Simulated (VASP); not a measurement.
# Sb (P6/mmm) in VASP: single point with LDA

Aim: the single point of Sb with LDA.

Everything below comes from runs of VASP 6.6.1. Logs are shortened: lines on timing, memory, paths and dates and some standing lists are left out, and cuts for length are marked.

### Step 1. The cell of the first run

The structure is hexagonal, space group P6/mmm (No. 191). Conventional cell: a = 3.696 Å, b = 3.696 Å, c = 4.338 Å, α = 90.00°, β = 90.00°, γ = 120.00°. Within 4.9 Å of Sb (site symmetry 6/mmm) lie 8 Sb at 3.70 to 4.34 Å.

### Step 2. Single point, LDA

INCAR reads:

```
SYSTEM = Sb
  ALGO = Normal
  EDIFF = 1E-6
  ENCUT = 500
  GGA = CA
  GGA_COMPAT = .False.
  ISIF = 2
  ISMEAR = 0
  LASPH = .True.
  LCHARG = .False.
  LREAL = .False.
  LWAVE = .False.
  NBANDS = 8
  NELM = 120
  PREC = Accurate
  SIGMA = 0.1
```

KPOINTS reads:

```
k-points
0
Gamma
  7 7 5
  0 0 0
```

POSCAR reads:

```
Sb
1.0
    3.6963710000      0.0000000000      0.0000000000
   -1.8481860000      3.2011510000      0.0000000000
    0.0000000000      0.0000000000      4.3380520000
Sb
1
Direct
    0.6666666667      0.3333333333      0.5000000000
```

Potentials or basis: VASP PAW LDA potentials, release 64 (Sb).

Run with:

```bash
$ cat potpaw_LDA.64/Sb/POTCAR > POTCAR
$ mpirun -np 1 vasp_std > vasp.out
```

OUTCAR:

```text
SYSTEM = Sb
   EDIFF = 1E-6
   ENCUT = 500
   GGA = CA
   ISIF = 2
   ISMEAR = 0
   LASPH = .True.
   LREAL = .False.
   NELM = 120
   PREC = Accurate

 ion  position               nearest neighbor table
   1  0.667  0.333  0.500-

  LATTYP: Found a hexagonal cell.
 ALAT       =     3.6963710000
 C/A-ratio  =     1.1735975637

  Lattice vectors:

 A1 = (   3.6963710000,   0.0000000000,   0.0000000000)
 A2 = (  -1.8481860000,   3.2011510000,   0.0000000000)
 A3 = (   0.0000000000,   0.0000000000,   4.3380520000)

Analysis of symmetry for initial positions (statically):
=====================================================================
 Subroutine PRICEL returns:
 Original cell was already a primitive cell.

 Routine SETGRP: Setting up the symmetry group for a
 hexagonal supercell.

 Subroutine GETGRP returns: Found 24 space group operations
 (whereof 12 operations were pure point group operations)
 out of a pool of 24 trial point group operations.

The static configuration has the point symmetry D_3h.
 The point group associated with its full space group is D_6h.

Analysis of symmetry for dynamics (positions and initial velocities):
=====================================================================
 Subroutine PRICEL returns:
 Original cell was already a primitive cell.

 Routine SETGRP: Setting up the symmetry group for a
 hexagonal supercell.

 Subroutine GETGRP returns: Found 24 space group operations
 (whereof 12 operations were pure point group operations)
 out of a pool of 24 trial point group operations.

The dynamic configuration has the point symmetry D_3h.
 The point group associated with its full space group is D_6h.

 Subroutine INISYM returns: Found 24 space group operations
 (whereof 12 operations are pure point group operations),
 and found     1 'primitive' translations

----------------------------------------------------------------------------------------

                                     Primitive cell

  volume of cell :      51.3306

  direct lattice vectors                    reciprocal lattice vectors
     3.696371000  0.000000000  0.000000000     0.270535615  0.156193861  0.000000000
    -1.848186000  3.201151000  0.000000000     0.000000000  0.312387638  0.000000000
     0.000000000  0.000000000  4.338052000     0.000000000  0.000000000  0.230518214

  length of vectors
     3.696371000  3.696371087  4.338052000     0.312387645  0.312387638  0.230518214

  position of ions in fractional coordinates (direct lattice)
     0.666666667  0.333333333  0.500000000

  ion indices of the primitive-cell ions
   primitive index   ion index
                 1           1

----------------------------------------------------------------------------------------

 KPOINTS: k-points

Automatic generation of k-mesh.
 Grid dimensions read from file:
 generate k-points for:    7    7    5

 Generating k-lattice:

  Cartesian coordinates                     Fractional coordinates (reciprocal lattice)
     0.038647945  0.022313409  0.000000000     0.142857143  0.000000000  0.000000000
     0.000000000  0.044626805  0.000000000     0.000000000  0.142857143  0.000000000
     0.000000000  0.000000000  0.046103643     0.000000000  0.000000000  0.200000000

  Length of vectors
     0.044626806  0.044626805  0.046103643

  Shift w.r.t. Gamma in fractional coordinates (k-lattice)
     0.000000000  0.000000000  0.000000000

 Subroutine IBZKPT returns following result:
 ===========================================

 Found     24 irreducible k-points:

 Following reciprocal coordinates:
            Coordinates               Weight
  0.000000  0.000000  0.000000      1.000000
  0.142857 -0.000000  0.000000      6.000000
  0.285714 -0.000000  0.000000      6.000000
  0.428571 -0.000000  0.000000      6.000000
  0.142857  0.142857  0.000000      6.000000
  0.285714  0.142857  0.000000     12.000000
[... 16 lines left out ...]
  0.428571  0.142857  0.400000     12.000000
  0.285714  0.285714  0.400000     12.000000
   k-points           NKPTS =     24   k-points in BZ     NKDIM =     24   number of bands    NBANDS=      8
   number of dos      NEDOS =    301   number of ions     NIONS =      1
   total plane-waves  NPLWV =  25088
   dimension x,y,z NGX =    28 NGY =   28 NGZ =   32
   dimension x,y,z NGXF=    56 NGYF=   56 NGZF=   64
   ions per type =               1
   NGX,Y,Z   is equivalent  to a cutoff of  12.59, 12.59, 12.26 a.u.
   NGXF,Y,Z  is equivalent  to a cutoff of  25.19, 25.19, 24.53 a.u.
 SYSTEM =  Sb
   PREC   = accura    normal or accurate (medium, high low for compatibility)
   ISTART =      0    job   : 0-new  1-cont  2-samecut
   ICHARG =      2    charge: 1-file 2-atom 10-const
   ISPIN  =      1    spin polarized calculation?
   LNONCOLLINEAR =      F non collinear calculations
   LSORBIT =      F    spin-orbit coupling
   LASPH  =      T    aspherical Exc in radial PAW
   ENCUT  =  500.0 eV  36.75 Ry    6.06 a.u.   6.74  6.74  7.91*2*pi/ulx,y,z
   NELM   =    120;   NELMIN=  2; NELMDL= -5     # of ELM steps
   EDIFF  = 0.1E-05   stopping-criterion for ELM
   LREAL  =      F    real-space projection
   EDIFFG = 0.1E-04   stopping-criterion for IOM
   NSW    =      0    number of steps for IOM
   IBRION =     -1    ionic relax: 0-MD 1-quasi-New 2-CG
   NFREE  =      0    steps in history (QN), initial steepest desc. (CG)
   ISIF   =      2    stress and relaxation
   ISYM   =      2    0-nonsym 1-usesym 2-fastsym
   POTIM  = 0.5000    time-step for ionic-motion
   TEBEG  =    0.0;   TEEND  =   0.0 temperature during run
   PSTRESS=    0.0 pullay stress
   NELECT =       5.0000    total number of electrons
   NUPDOWN=      -1.0000    fix difference up-down
   EMIN   =  10.00;   EMAX   =-10.00  energy-range for DOS
   EFERMI =   0.00;   METHOD = LEGACY
   ISMEAR =     0;   SIGMA  =   0.10  broadening in eV -4-tet -1-fermi 0-gaus
   EFERMI_NEDOS =   21; number of points for ismear=-14 and -15
   IALGO  =     38    algorithm
   IMIX   =      4    mixing-type and parameters
     AMIX     =   0.40;   BMIX     =  1.00
     AMIX_MAG =   1.60;   BMIX_MAG =  1.00
  volume/ion in A,a.u.               =      51.33       346.40
  Fermi-wavevector in a.u.,A,eV,Ry     =   0.753250  1.423437  7.719756  0.567386
  Thomas-Fermi vector in A             =   1.850647
   LORBIT       =      0    0 simple, 1 ext, 2 COOP (PROOUT), +10 PAW based schemes
   GGA     = CA    functional components
   LHFCALC =     F    Hartree Fock is set to
   AEXX    =    0.0000 exact exchange contribution
   IVDW    =     0    specifies the selected vdW correction
   LEPSILON=     F    determine dielectric tensor
   LRPA    =     F    only Hartree local field effects (RPA)
 non-spin polarized calculation
 Gauss-broadening in eV      SIGMA  =   0.10
  energy-cutoff  :      500.00
  volume of cell :       51.33
 maximum number of plane-waves:      1323
 NGX is ok and might be reduce to    28
   NGX = 13   NGY = 13   NGZ = 15

 number of electron       4.9999999 magnetization

 Free energy of the ion-electron system (eV)
  ---------------------------------------------------
  ext. energy  EPLUGINS =         0.00000000
  ---------------------------------------------------
  free energy    TOTEN  =        -3.40603398 eV

  energy without entropy =       -3.40175084  energy(sigma->0) =       -3.40389241

 E-fermi :   1.9100     XC(G=0):  -7.7080

 val. band max:        1.8101402870   @ k =   0.1429   0.1429   0.2000
 cond. band min:       1.9678738673   @ k =   0.1429  -0.0000   0.0000
 fundamental gap:      0.1577335803
 Fermi energy:         1.9099537731

 k-point     1 :       0.0000    0.0000    0.0000
  band No.  band energies     occupation
      1      -8.0014      2.00000
      2       1.7451      1.98026
      3       4.9839      0.00000
      4       4.9839      0.00000
      5       5.9206      0.00000
      6       9.6331      0.00000
      7      11.2053      0.00000
      8      11.2053      0.00000

 k-point     2 :       0.1429   -0.0000    0.0000
  band No.  band energies     occupation
      1      -7.7654      2.00000
      2       1.9679      0.41272
      3       3.3182      0.00000
      4       4.5611      0.00000
      5       6.2340      0.00000
      6       9.5884      0.00000
      7      11.3801      0.00000
      8      12.0651      0.00000

 k-point     3 :       0.2857   -0.0000    0.0000
  band No.  band energies     occupation
      1      -7.1190      2.00000
      2       0.8187      2.00000
      3       2.5562      0.00000
      4       3.8222      0.00000
      5       7.0505      0.00000
      6       8.3816      0.00000
      7      11.0892      0.00000
      8      12.5951      0.00000

 k-point     4 :       0.4286   -0.0000    0.0000
  band No.  band energies     occupation
      1      -6.3826      2.00000
      2      -0.9574      2.00000
      3       3.1735      0.00000
      4       3.3499      0.00000
      5       7.6585      0.00000
      6       8.4751      0.00000
      7       9.5795      0.00000
      8      10.6086      0.00000

 k-point     5 :       0.1429    0.1429    0.0000
  band No.  band energies     occupation
      1      -7.3212      2.00000
      2       1.6827      1.99869
      3       2.3767      0.00000
      4       3.4684      0.00000
      5       6.7978      0.00000
      6       9.9185      0.00000
      7      11.1853      0.00000
      8      11.8399      0.00000

 k-point     6 :       0.2857    0.1429    0.0000
  band No.  band energies     occupation
      1      -6.5933      2.00000
      2      -0.1314      2.00000
      3       2.3819      0.00000
      4       3.0101      0.00000
      5       7.8815      0.00000
      6       9.5745      0.00000
      7      10.2772      0.00000
      8      11.7016      0.00000

 k-point     7 :       0.4286    0.1429    0.0000
  band No.  band energies     occupation
      1      -6.1486      2.00000
      2      -1.0118      2.00000
      3       2.0218      0.11376
      4       3.3659      0.00000
      5       8.9810      0.00000
      6       9.4406      0.00000
      7       9.5489      0.00000
      8      10.1801      0.00000
[... 133 lines left out ...]
 k-point    20 :       0.4286   -0.0000    0.4000
  band No.  band energies     occupation
      1      -6.1309      2.00000
      2      -0.6267      2.00000
      3       1.2556      2.00000
      4       3.5802      0.00000
      5       6.1525      0.00000
      6       8.2990      0.00000
      7      11.7747      0.00000
      8      11.7965      0.00000

 k-point    21 :       0.1429    0.1429    0.4000
  band No.  band energies     occupation
      1      -7.0544      2.00000
      2       0.2274      2.00000
      3       1.9859      0.28278
      4       3.7272      0.00000
      5       8.6874      0.00000
      6      10.3592      0.00000
      7      11.0866      0.00000
      8      11.7376      0.00000

 k-point    22 :       0.2857    0.1429    0.4000
  band No.  band energies     occupation
      1      -6.3371      2.00000
      2       0.1885      2.00000
      3       1.0219      2.00000
      4       2.6686      0.00000
      5       6.9815      0.00000
      6       9.5839      0.00000
      7      10.1763      0.00000
      8      13.2699      0.00000

 k-point    23 :       0.4286    0.1429    0.4000
  band No.  band energies     occupation
      1      -5.9021      2.00000
      2      -0.6781      2.00000
      3       1.5228      2.00000
      4       2.3139      0.00000
      5       6.0833      0.00000
      6       9.2036      0.00000
      7       9.9387      0.00000
      8      13.8286      0.00000

 k-point    24 :       0.2857    0.2857    0.4000
  band No.  band energies     occupation
      1      -5.8186      2.00000
      2      -0.0935      2.00000
      3       0.9926      2.00000
      4       1.6222      1.99995
      5       6.6728      0.00000
      6       7.7600      0.00000
      7      12.4522      0.00000
      8      13.5257      0.00000

------------------------ aborting loop because EDIFF is reached ----------------------------------------

  FORCE on cell =-STRESS in cart. coord.  units (eV):
  Direction    XX          YY          ZZ          XY          YZ          ZX
  --------------------------------------------------------------------------------------
  -------------------------------------------------------------------------------------
  Total       -3.1469205     -3.1469201     -2.2928561      0.0000005      0.0000000      0.0000000
  in kB      -98.2245133    -98.2245017    -71.5666881      0.0000153      0.0000000      0.0000000
  external PRESSURE =     -89.3385677 kB  Pullay stress =       0.0000000 kB

 VOLUME and BASIS-vectors are now :
 -----------------------------------------------------------------------------
  energy-cutoff  :      500.00
  volume of cell :       51.33
      direct lattice vectors                 reciprocal lattice vectors
     3.696371000  0.000000000  0.000000000     0.270535615  0.156193861  0.000000000
    -1.848186000  3.201151000  0.000000000     0.000000000  0.312387638  0.000000000
     0.000000000  0.000000000  4.338052000     0.000000000  0.000000000  0.230518214

 POSITION                                       TOTAL-FORCE (eV/Angst)
 -----------------------------------------------------------------------------------
      1.84819      1.06705      2.16903         0.000000      0.000000      0.000000
 -----------------------------------------------------------------------------------
    total drift:                               -0.000000      0.000000     -0.000000

  FREE ENERGIE OF THE ION-ELECTRON SYSTEM (eV)
  ---------------------------------------------------
  free  energy   TOTEN  =        -3.4060339834 eV

  energy  without entropy=       -3.4017508360  energy(sigma->0) =       -3.40389241
```

Wall time 12 s (1 thread of Intel Xeon 8259CL, shared host); peak memory 0.14 GiB.

Results:

```
Free energy : -3.4060 eV
Pressure    : -8.9 GPa
```

Stress tensor (GPa, compression positive):
```
-9.82  0.00  0.00
 0.00 -9.82  0.00
 0.00  0.00 -7.16
```

Caveat: spin-orbit coupling is left out, which moves the levels of the heavy elements.
